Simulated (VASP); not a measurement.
# Fe (P6_3/mmc) in VASP: a series of runs, part 2 of 2

VASP 6.6.1.

### Step 4. Electric field gradients, PBEsol

This run uses another cell than the first one, of 9.86 Å³/atom, 1.020 times its volume.

Contents of INCAR:

```
SYSTEM = Fe
PREC = Accurate
ENCUT = 520
EDIFF = 1E-8
ISMEAR = -1
SIGMA = 0.08
LREAL = .False.
LASPH = .True.
NELM = 60
ALGO = Normal
ISIF = 2
LWAVE = .False.
LCHARG = .False.
GGA = PS
LEFG = .True.
NBANDS = 15
```

Contents of KPOINTS:

```
regular mesh
0
Gamma
  17 17 10
  0 0 0
```

Contents of POSCAR:

```
Fe
1.0
    2.4341575853      0.0000000000      0.0000000000
   -1.2170787927      2.1080423057      0.0000000000
    0.0000000000      0.0000000000      3.8419344700
Fe
2
Direct
    0.3333333333      0.6666666667      0.2500000000
    0.6666666667      0.3333333333      0.7500000000
```

Potentials or basis: VASP PAW PBE potentials, release 64 (Fe).

Run with:

```sh
$ cat potpaw_PBE.64/Fe/POTCAR > POTCAR
$ mpirun -np 1 vasp_std > vasp.out
```

OUTCAR:

```text
SYSTEM = Fe
   PREC = Accurate
   ENCUT = 520
   EDIFF = 1E-8
   ISMEAR = -1
   LREAL = .False.
   LASPH = .True.
   NELM = 60
   ISIF = 2
   GGA = PS

 ion  position               nearest neighbor table
   1  0.333  0.667  0.250-   2 2.38   2 2.38   2 2.38   2 2.38   2 2.38   2 2.38
   2  0.667  0.333  0.750-   1 2.38   1 2.38   1 2.38   1 2.38   1 2.38   1 2.38

  LATTYP: Found a hexagonal cell.
 ALAT       =     2.4341575853
 C/A-ratio  =     1.5783425417

  Lattice vectors:

 A1 = (   2.4341575853,   0.0000000000,   0.0000000000)
 A2 = (  -1.2170787927,   2.1080423057,   0.0000000000)
 A3 = (   0.0000000000,   0.0000000000,   3.8419344700)

Analysis of symmetry for initial positions (statically):
=====================================================================
 Subroutine PRICEL returns:
 Original cell was already a primitive cell.

 Routine SETGRP: Setting up the symmetry group for a
 hexagonal supercell.

 Subroutine GETGRP returns: Found 24 space group operations
 (whereof 12 operations were pure point group operations)
 out of a pool of 24 trial point group operations.

The static configuration has the point symmetry D_3d.
 The point group associated with its full space group is D_6h.

Analysis of symmetry for dynamics (positions and initial velocities):
=====================================================================
 Subroutine PRICEL returns:
 Original cell was already a primitive cell.

 Routine SETGRP: Setting up the symmetry group for a
 hexagonal supercell.

 Subroutine GETGRP returns: Found 24 space group operations
 (whereof 12 operations were pure point group operations)
 out of a pool of 24 trial point group operations.

The dynamic configuration has the point symmetry D_3d.
 The point group associated with its full space group is D_6h.

 Subroutine INISYM returns: Found 24 space group operations
 (whereof 12 operations are pure point group operations),
 and found     1 'primitive' translations

----------------------------------------------------------------------------------------

                                     Primitive cell

  volume of cell :      19.7141

  direct lattice vectors                    reciprocal lattice vectors
     2.434157585  0.000000000  0.000000000     0.410819746  0.237186891  0.000000000
    -1.217078793  2.108042306  0.000000000     0.000000000  0.474373781  0.000000000
     0.000000000  0.000000000  3.841934470     0.000000000  0.000000000  0.260285543

  length of vectors
     2.434157585  2.434157585  3.841934470     0.474373781  0.474373781  0.260285543

  position of ions in fractional coordinates (direct lattice)
     0.333333333  0.666666667  0.250000000
     0.666666667  0.333333333  0.750000000

  ion indices of the primitive-cell ions
   primitive index   ion index
                 1           1
                 2           2

----------------------------------------------------------------------------------------

 KPOINTS: regular mesh

[... 80 lines left out ...]
   EMIN   =  10.00;   EMAX   =-10.00  energy-range for DOS
   EFERMI =   0.00;   METHOD = LEGACY
   ISMEAR =    -1;   SIGMA  =   0.08  broadening in eV -4-tet -1-fermi 0-gaus
   EFERMI_NEDOS =   21; number of points for ismear=-14 and -15
   IALGO  =     38    algorithm
   IMIX   =      4    mixing-type and parameters
     AMIX     =   0.40;   BMIX     =  1.00
     AMIX_MAG =   1.60;   BMIX_MAG =  1.00
  volume/ion in A,a.u.               =       9.86        66.52
  Fermi-wavevector in a.u.,A,eV,Ry     =   1.527058  2.885721 31.727505  2.331906
  Thomas-Fermi vector in A             =   2.635006
   LORBIT       =      0    0 simple, 1 ext, 2 COOP (PROOUT), +10 PAW based schemes
   GGA     = PS    functional components
   LHFCALC =     F    Hartree Fock is set to
   AEXX    =    0.0000 exact exchange contribution
   IVDW    =     0    specifies the selected vdW correction
   LEPSILON=     F    determine dielectric tensor
   LRPA    =     F    only Hartree local field effects (RPA)
 non-spin polarized calculation
  energy-cutoff  :      520.00
  volume of cell :       19.71
 maximum number of plane-waves:       548
 NGX is ok and might be reduce to    18
   NGX =  9   NGY =  9   NGZ = 15

 number of electron      16.0000009 magnetization

 Free energy of the ion-electron system (eV)
  ---------------------------------------------------
  ext. energy  EPLUGINS =         0.00000000
  ---------------------------------------------------
  free energy    TOTEN  =       -17.89536205 eV

  energy without entropy =      -17.84214255  energy(sigma->0) =      -17.86875230

 E-fermi :   7.1290     XC(G=0): -14.1479

 val. band max:        7.1277016982   @ k =   0.2941   0.0000   0.2000
 cond. band min:       7.1355416189   @ k =   0.2941   0.0000   0.1000
 fundamental gap:      0.0078399207
 Fermi energy:         7.1289679618

 k-point     1 :       0.0000    0.0000    0.0000
  band No.  band energies     occupation
      1      -2.0271      2.00000
      2       1.9641      2.00000
      3       5.3833      2.00000
      4       5.3833      2.00000
      5       5.5308      2.00000
      6       5.8790      2.00000
      7       5.8790      2.00000
      8       6.2321      1.99997
      9       6.2321      1.99997
     10       7.6673      0.00239
     11       7.8796      0.00017
     12       7.8796      0.00017
     13      16.2426      0.00000
     14      29.2626      0.00000
[... 401 lines left out ...]
      2       3.2933      2.00000
      3       3.6335      2.00000
      4       3.8176      2.00000
      5       5.1356      2.00000
      6       5.5480      2.00000
      7       5.9566      2.00000
      8       6.6377      1.99571
      9       7.2415      0.39356
     10       7.7932      0.00050
     11       8.1063      0.00001
     12      14.6747      0.00000
     13      16.6502      0.00000
     14      20.8287      0.00000
     15      21.6242      0.00000

 [... further k-points ...]
[... 5 lines left out ...]
  --------------------------------------------------------------------------------------
  -------------------------------------------------------------------------------------
  Total       -0.2292565     -0.2292565     -0.1373911      0.0000000      0.0000000      0.0000000
  in kB      -18.6317767    -18.6317767    -11.1658386      0.0000000      0.0000000      0.0000000
  external PRESSURE =     -16.1431307 kB  Pullay stress =       0.0000000 kB

 VOLUME and BASIS-vectors are now :
 -----------------------------------------------------------------------------
  energy-cutoff  :      520.00
  volume of cell :       19.71
      direct lattice vectors                 reciprocal lattice vectors
     2.434157585  0.000000000  0.000000000     0.410819746  0.237186891  0.000000000
    -1.217078793  2.108042306  0.000000000     0.000000000  0.474373781  0.000000000
     0.000000000  0.000000000  3.841934470     0.000000000  0.000000000  0.260285543

 POSITION                                       TOTAL-FORCE (eV/Angst)
 -----------------------------------------------------------------------------------
     -0.00000      1.40536      0.96048         0.000000      0.000000      0.000000
      1.21708      0.70268      2.88145         0.000000     -0.000000      0.000000
 -----------------------------------------------------------------------------------
    total drift:                                0.000000     -0.000000     -0.000000

  FREE ENERGIE OF THE ION-ELECTRON SYSTEM (eV)
  ---------------------------------------------------
  free  energy   TOTEN  =       -17.8953620543 eV

  energy  without entropy=      -17.8421425514  energy(sigma->0) =      -17.86875230

 Electric field gradients (V/A^2)
---------------------------------------------------------------------
 ion       V_xx      V_yy      V_zz      V_xy      V_xz      V_yz
---------------------------------------------------------------------
   1       4.083     4.083    -8.167     0.000     0.000    -0.000
   2       4.083     4.083    -8.167     0.000    -0.000     0.000
---------------------------------------------------------------------

 Electric field gradients after diagonalization (V/A^2)
 (convention: |V_zz| > |V_xx| > |V_yy|)
----------------------------------------------------------------------
 ion       V_xx      V_yy      V_zz     asymmetry (V_yy - V_xx)/ V_zz
----------------------------------------------------------------------
   1       4.084     4.083    -8.167       0.000
   2       4.084     4.083    -8.167       0.000
----------------------------------------------------------------------

           NMR quadrupolar parameters

 Cq : quadrupolar parameter    Cq=e*Q*V_zz/h
 eta: asymmetry parameters     (V_yy - V_xx)/ V_zz
 Q  : nuclear electric quadrupole moment in mb (millibarn)
----------------------------------------------------------------------
 ion       Cq(MHz)       eta       Q (mb)
----------------------------------------------------------------------
   1      -0.020       0.000       1.000
   2      -0.020       0.000       1.000
----------------------------------------------------------------------
```

stdout:

```text
POSCAR found type information on POSCAR Fe
 POSCAR found :  1 types and       2 ions
 scaLAPACK will be used
 -----------------------------------------------------------------------------
|                                                                             |
|                                                                             |
|     You enforced a specific xc type in the INCAR file but a different       |
|     I HOPE YOU KNOW WHAT YOU ARE DOING!                                     |
|                                                                             |
 -----------------------------------------------------------------------------

 LDA part: xc-table for (Slater+PW92), standard interpolation
 POSCAR, INCAR and KPOINTS ok, starting setup
 FFT: planning ... GRIDC
 FFT: planning ... GRID_SOFT
 FFT: planning ... GRID
 WAVECAR not read
 entering main loop
ion   1

ion   2
```

It took 47 s on 1 thread of Intel Xeon Platinum 8124M at 3.00GHz (Skylake/Cascade Lake), shared host; peak memory 0.17 GiB.

What came out:

* Free energy: -17.8954 eV
* Pressure: -1.6 GPa
* Band gap on the k mesh: zero (band 8 reaches 8.01 eV, above the bottom of band 9 at 6.09 eV)

Levels at points of the mesh, in eV from the Fermi level:
```csv
k point,band 5,band 6,band 7,band 8,band 9,band 10,band 11,band 12
"(0.00, 0.00, 0.00)",-1.60,-1.25,-1.25,-0.90,-0.90,0.54,0.75,0.75
"(0.00, 0.00, 0.50)",-1.87,-1.87,-1.87,-1.87,0.34,0.34,0.34,0.34
```

Electric field gradients, principal values (V/Å²):
| atom | least | middle | greatest (by size) |
| --- | --- | --- | --- |
| 1 Fe | 4.083 | 4.084 | -8.167 |
| 2 Fe | 4.083 | 4.084 | -8.167 |

Caveat: without QUAD_EFG the Cq values of the log hold for a quadrupole moment of 1 mb, not for the nuclei; the PAW data sets were made with another functional, which shifts forces and pressure a little; the run has no spin polarisation. Spin polarisation is off, so any magnetic state and its effect on volume and gap are missing.

### Step 5. Electric field gradients, PBEsol (volume scaled by 1.01)

Contents of INCAR:

```
SYSTEM = Fe
PREC = Accurate ; ENCUT = 520
EDIFF = 1E-8 ; ISMEAR = -1
SIGMA = 0.08 ; LREAL = .False.
LASPH = .True. ; NELM = 80
ALGO = Normal ; ISIF = 2
LWAVE = .False. ; LCHARG = .False.
GGA = PS ; LEFG = .True.
NBANDS = 15
```

KPOINTS is that of step 4.

Contents of POSCAR:

```
Fe
1.0
    2.4422445470      0.0000000000      0.0000000000
   -1.2211222735      2.1150458200      0.0000000000
    0.0000000000      0.0000000000      3.8546984657
Fe
2
Direct
    0.3333333333      0.6666666667      0.2500000000
    0.6666666667      0.3333333333      0.7500000000
```

Potentials or basis: VASP PAW PBE potentials, release 64 (Fe).

Run with:

```sh
$ cat potpaw_PBE.64/Fe/POTCAR > POTCAR
$ mpirun -np 1 vasp_std > vasp.out
```

OUTCAR:

```text
SYSTEM = Fe
   PREC = Accurate
   ENCUT = 520
   EDIFF = 1E-8
   ISMEAR = -1
   LREAL = .False.
   LASPH = .True.
   NELM = 80
   ISIF = 2
   GGA = PS

 ion  position               nearest neighbor table
   1  0.333  0.667  0.250-   2 2.39   2 2.39   2 2.39   2 2.39   2 2.39   2 2.39
   2  0.667  0.333  0.750-   1 2.39   1 2.39   1 2.39   1 2.39   1 2.39   1 2.39

  LATTYP: Found a hexagonal cell.
 ALAT       =     2.4422445470
 C/A-ratio  =     1.5783425417

  Lattice vectors:

 A1 = (   2.4422445470,   0.0000000000,   0.0000000000)
 A2 = (  -1.2211222735,   2.1150458200,   0.0000000000)
 A3 = (   0.0000000000,   0.0000000000,   3.8546984657)

Analysis of symmetry for initial positions (statically):
=====================================================================
 Subroutine PRICEL returns:
 Original cell was already a primitive cell.

 Routine SETGRP: Setting up the symmetry group for a
 hexagonal supercell.

 Subroutine GETGRP returns: Found 24 space group operations
 (whereof 12 operations were pure point group operations)
 out of a pool of 24 trial point group operations.

The static configuration has the point symmetry D_3d.
 The point group associated with its full space group is D_6h.

Analysis of symmetry for dynamics (positions and initial velocities):
=====================================================================
 Subroutine PRICEL returns:
 Original cell was already a primitive cell.

 Routine SETGRP: Setting up the symmetry group for a
 hexagonal supercell.

 Subroutine GETGRP returns: Found 24 space group operations
 (whereof 12 operations were pure point group operations)
 out of a pool of 24 trial point group operations.

[... 168 lines left out ...]
     12       7.7523      0.00019
     13      16.0219      0.00000
     14      29.0664      0.00000
[... 401 lines left out ...]
      2       3.2275      2.00000
      3       3.5651      2.00000
      4       3.7492      2.00000
      5       5.0484      2.00000
      6       5.4539      2.00000
      7       5.8558      2.00000
      8       6.5285      1.99528
      9       7.1237      0.39778
     10       7.6662      0.00056
     11       7.9752      0.00001
     12      14.4873      0.00000
     13      16.4413      0.00000
     14      20.6074      0.00000
     15      21.3821      0.00000

 [... further k-points ...]
[... 5 lines left out ...]
  --------------------------------------------------------------------------------------
  -------------------------------------------------------------------------------------
  Total       -0.6057721     -0.6057721     -0.5303097     -0.0000000      0.0000000      0.0000000
  in kB      -48.7439278    -48.7439278    -42.6717869     -0.0000000      0.0000000      0.0000000
  external PRESSURE =     -46.7198808 kB  Pullay stress =       0.0000000 kB

 VOLUME and BASIS-vectors are now :
 -----------------------------------------------------------------------------
  energy-cutoff  :      520.00
  volume of cell :       19.91
      direct lattice vectors                 reciprocal lattice vectors
     2.442244547  0.000000000  0.000000000     0.409459405  0.236401498  0.000000000
    -1.221122274  2.115045820  0.000000000     0.000000000  0.472802996  0.000000000
     0.000000000  0.000000000  3.854698466     0.000000000  0.000000000  0.259423664

 POSITION                                       TOTAL-FORCE (eV/Angst)
 -----------------------------------------------------------------------------------
     -0.00000      1.41003      0.96367         0.000000      0.000000      0.000000
      1.22112      0.70502      2.89102        -0.000000      0.000000      0.000000
 -----------------------------------------------------------------------------------
    total drift:                                0.000000     -0.000000     -0.000000

  FREE ENERGIE OF THE ION-ELECTRON SYSTEM (eV)
  ---------------------------------------------------
  free  energy   TOTEN  =       -17.8914718016 eV

  energy  without entropy=      -17.8374898523  energy(sigma->0) =      -17.86448083

 Electric field gradients (V/A^2)
---------------------------------------------------------------------
 ion       V_xx      V_yy      V_zz      V_xy      V_xz      V_yz
---------------------------------------------------------------------
   1       4.008     4.008    -8.017    -0.000     0.000    -0.000
   2       4.008     4.008    -8.017    -0.000    -0.000     0.000
---------------------------------------------------------------------

 Electric field gradients after diagonalization (V/A^2)
 (convention: |V_zz| > |V_xx| > |V_yy|)
----------------------------------------------------------------------
 ion       V_xx      V_yy      V_zz     asymmetry (V_yy - V_xx)/ V_zz
----------------------------------------------------------------------
   1       4.008     4.008    -8.017       0.000
   2       4.008     4.008    -8.017       0.000
----------------------------------------------------------------------

           NMR quadrupolar parameters

 Cq : quadrupolar parameter    Cq=e*Q*V_zz/h
 eta: asymmetry parameters     (V_yy - V_xx)/ V_zz
 Q  : nuclear electric quadrupole moment in mb (millibarn)
----------------------------------------------------------------------
 ion       Cq(MHz)       eta       Q (mb)
----------------------------------------------------------------------
   1      -0.019       0.000       1.000
   2      -0.019       0.000       1.000
----------------------------------------------------------------------
```

It took 43 s on 1 thread of Intel Xeon Platinum 8124M at 3.00GHz (Skylake/Cascade Lake), shared host; peak memory 0.16 GiB.

Results:

| Quantity | Value |
| --- | --- |
| Free energy | -17.8915 eV |
| Pressure | -4.7 GPa |
| Band gap on the k mesh | zero (band 8 reaches 7.88 eV, above the bottom of band 9 at 5.99 eV) |

Stress tensor (GPa, compression positive):
```
-4.87  0.00  0.00
 0.00 -4.87  0.00
 0.00  0.00 -4.27
```

Electric field gradients, principal values (V/Å²):
```csv
atom,least,middle,greatest (by size)
1 Fe,4.008,4.008,-8.017
2 Fe,4.008,4.008,-8.017
```

Caveat: the cell differs from its parent crystal (volume scaled by 1.01); without QUAD_EFG the Cq values of the log hold for a quadrupole moment of 1 mb, not for the nuclei; the PAW data sets were made with another functional, which shifts forces and pressure a little; the run has no spin polarisation.

### Step 6. The runs side by side

| cell | gap on the mesh (eV) | pressure (GPa) |
| --- | --- | --- |
| a = 2.418, b = 2.418, c = 3.816 Å, angles 90.0, 90.0, 120.0°, 2 atoms | none | 5.0 |
| a = 2.434, b = 2.434, c = 3.842 Å, angles 90.0, 90.0, 120.0°, 2 atoms | none | -1.6 |
| a = 2.442, b = 2.442, c = 3.855 Å, angles 90.0, 90.0, 120.0°, 2 atoms | none | -4.7 |

Alike in all rows: task electric field gradients; level PBEsol; potentials or basis VASP PAW PBE potentials, release 64 (Fe); no spin polarisation; k mesh 17 × 17 × 10; cutoff (eV) 520; smearing fermi-dirac 0.08 eV.

Caveats: the PAW data sets were made with another functional, which shifts forces and pressure a little; the run has no spin polarisation.

Absolute energies hang on the potentials; compare differences alone.
